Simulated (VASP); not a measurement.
Write the native input for VASP 6.6.1 that does the following.

```yaml
Task: single point
Functional: r2SCAN
Potentials_or_basis: VASP PAW PBE potentials, release 64 (Mg, Se)
Cutoff: 660 eV
k_mesh: 6 × 6 × 6
Occupations: fermi-dirac, width 0.02 eV
Spin: no spin polarisation
Dipole_correction: no
Further_INCAR_settings: ALGO = Normal; EDIFF = 1e-06; NBANDS = 11
```

The system is MgSe.

```
CELL_PARAMETERS angstrom
3.42987 0.00000 0.00000
0.00000 3.42987 0.00000
0.00000 0.00000 3.42987
ATOMIC_POSITIONS crystal
Mg 0.00000 0.00000 0.00000
Se 0.50000 0.50000 0.50000
```

One way to write it, as run:

POSCAR

```
MgSe
1.0
    3.4298717665      0.0000000000      0.0000000000
    0.0000000000      3.4298717665      0.0000000000
    0.0000000000      0.0000000000      3.4298717665
Mg Se
1 1
Direct
    0.0000000000      0.0000000000      0.0000000000
    0.5000000000      0.5000000000      0.5000000000
```

INCAR.step1

```
  ALGO = Normal
  EDIFF = 1E-5
  ENCUT = 660
  GGA = PE
  GGA_COMPAT = False
  ISMEAR = -1
  LASPH = True
  LCHARG = False
  LREAL = False
  LWAVE = True
  NBANDS = 11
  NELM = 120
  PREC = Accurate
  SIGMA = 0.02
```

INCAR.step2

```
  ALGO = Normal
  EDIFF = 1E-6
  ENCUT = 660
  GGA_COMPAT = False
  ISIF = 2
  ISMEAR = -1
  ISTART = 1
  LASPH = True
  LCHARG = False
  LMIXTAU = True
  LREAL = False
  LWAVE = False
  METAGGA = R2SCAN
  NBANDS = 11
  NELM = 120
  PREC = Accurate
  SIGMA = 0.02
```

KPOINTS

```
k-points
0
Gamma
  6 6 6
```

Potentials or basis: VASP PAW PBE potentials, release 64 (Mg, Se).

Launch:

```bash
$ cat potpaw_PBE.64/Mg/POTCAR potpaw_PBE.64/Se/POTCAR > POTCAR
$ cp INCAR.step1 INCAR
$ mpirun -np 1 vasp_std > vasp.out
$ cp INCAR.step2 INCAR
$ mpirun -np 1 vasp_std > vasp.out
```

It gave:

- Pressure: -0.3 GPa
- Band gap on the k mesh: zero (bands 4 and 5 overlap by 0.23 eV)

Caveat: semilocal functionals underestimate gaps, so a narrow gap can read as zero; the PAW data sets were made with another functional, which shifts forces and pressure a little.

Run time: 26 s on 1 thread of Intel(R) Xeon(R) 6975P-C (Granite Rapids), on a shared host, peak memory 0.17 GiB.
